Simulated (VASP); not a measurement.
C, 4 atoms in the cell. Symmetry: P6_3/mmc, No. 194, hexagonal system. The conventional cell has a = 2.465 Å, b = 2.465 Å, c = 6.740 Å, α = 90.00°, β = 90.00°, γ = 120.00°. C (site symmetry -6m2) has 3 C at 1.42 Å within 1.9 Å. C (site symmetry -6m2) has 3 C at 1.42 Å within 1.9 Å. 

| Item | Value |
| --- | --- |
| Program | VASP 6.6.1 |
| Task | single point |
| Functional | PBE |
| Dispersion | D3(BJ) |
| Potentials or basis | VASP PAW PBE potentials, release 64 (C) |
| Cutoff | 520 eV |
| k mesh | 21 × 21 × 6 |
| Occupations | fermi-dirac, width 0.15 eV |
| Spin | no spin polarisation |
| Dipole correction | no |
| Further INCAR settings | ALGO = Normal; EDIFF = 1e-06; NBANDS = 16 |

Potentials or basis: VASP PAW PBE potentials, release 64 (C).

Run with:

```sh
$ cat potpaw_PBE.64/C/POTCAR > POTCAR
$ mpirun -np 1 vasp_std > vasp.out
```

Hardware: 1 thread of Intel(R) Xeon(R) Platinum 8488C (Sapphire Rapids) (shared host).

Question: Estimate the wall time of this run.

Answer: It took 44 s on 1 thread of Intel(R) Xeon(R) Platinum 8488C (Sapphire Rapids), on a shared host, peak memory 0.2 GiB. Counts: scf iterations 12, k points 192.
